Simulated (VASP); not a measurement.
Here is a VASP 6.6.1 calculation.

The input INCAR:

```
SYSTEM = K
PREC = Accurate ; ENCUT = 500
EDIFF = 1E-6 ; ISMEAR = -1
SIGMA = 0.1 ; LREAL = .False.
LASPH = .True. ; NELM = 120
ALGO = Normal ; ISIF = 2
LWAVE = .False. ; LCHARG = .False.
GGA = PS ; NBANDS = 10
GGA_COMPAT = .False.
```

Contents of KPOINTS:

```
regular mesh
0
Gamma
  7 7 7
  0 0 0
```

File POSCAR:

```
K
1.0
   -1.8814384457      1.8814384457      1.8814384457
    1.8814384457     -1.8814384457      1.8814384457
    1.8814384457      1.8814384457     -1.8814384457
K
1
Direct
    0.0000000000      0.0000000000      0.0000000000
```

Potentials or basis: VASP PAW PBE potentials, release 64 (K_sv).

Command:

```sh
$ cat potpaw_PBE.64/K_sv/POTCAR > POTCAR
$ mpirun -np 1 vasp_std > vasp.out
```

(1) Estimate the pressure.

(2) Predict the band gap on the k mesh.

Answers

(1) 20.1 GPa.

(2) zero (an odd number of electrons rules out a gap without spin polarisation).

Caveat: the cell stands under pressure; the PAW data sets were made with another functional, which shifts forces and pressure a little.

Cost: the PBEsol single point behind this took 4.2 s (wall time) on one MPI rank of Intel Xeon (Emerald Rapids). The host was shared, so the time is rough.
